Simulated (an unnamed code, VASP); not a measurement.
Two plane-wave programs on SnTe

```
Sn Te
1.0
     0.00000    3.15263    3.15263
     3.15263    0.00000    3.15263
     3.15263    3.15263    0.00000
Sn Te
1 1
Cartesian
  -0.0724 0.0000 0.0000
  3.2200 3.1526 3.1526
```

Change from the starting cell: mode 1 frozen in at -0.074 Å, equal normal strain along x, y and z -0.0167.

Alike in both runs: task single point; functional PBE; k mesh 10 × 10 × 10; occupations gaussian, width 0.03 eV; no spin polarisation.

```csv
,VASP,unnamed code
version,VASP 6.6.1,unnamed code
potentials or method,"VASP PAW PBE potentials, release 64 (Sn_d, Te)","scalar-relativistic, plane waves, PAW"
plane-wave cutoff (eV),520,420
valence electrons in the cell,20,30
```

|  | VASP | unnamed code | unnamed code less VASP |
| --- | --- | --- | --- |
| gap on the k mesh at the Fermi level (eV) | 0.37 | 0.36 | -0.006 |
| least direct gap on the mesh (eV) | 0.37 | 0.36 | -0.006 |
| pressure (GPa) | 2.4 | 2.5 | +0.05 |
| traceless stress, the component that is largest in VASP (GPa) | 0.40 | 0.40 | -0.007 |
| rms of the force components (eV/Å) | 0.054 | 0.051 | -0.0029 |

Atom by atom the forces differ by 0.003 eV/Å (rms over components). VASP's potentials hold 20 valence electrons a cell and the unnamed code's 30, so a difference there can come from the potentials and not from the codes.

Spin-orbit coupling is off throughout.

Time and hardware:

|  | VASP | unnamed code |
| --- | --- | --- |
| wall time | not given | 17 s |
| run on | 1 core | 1 thread |
| processor | AMD EPYC 9R45 (Zen 5) | Arm Neoverse V1 |
| launch command | `mpirun -np 1 vasp_std > vasp.out` | `dft run input.yaml --threads 1 --pin off --max-ram 2048MiB --backend cpu --events-out ev --progress --plain --runs-dir out` |

Each run was timed once on a host shared with other jobs, which can slow it. A run may also have computed things that aren't shown. The unnamed code was a development build. These times show the scale of the cost.
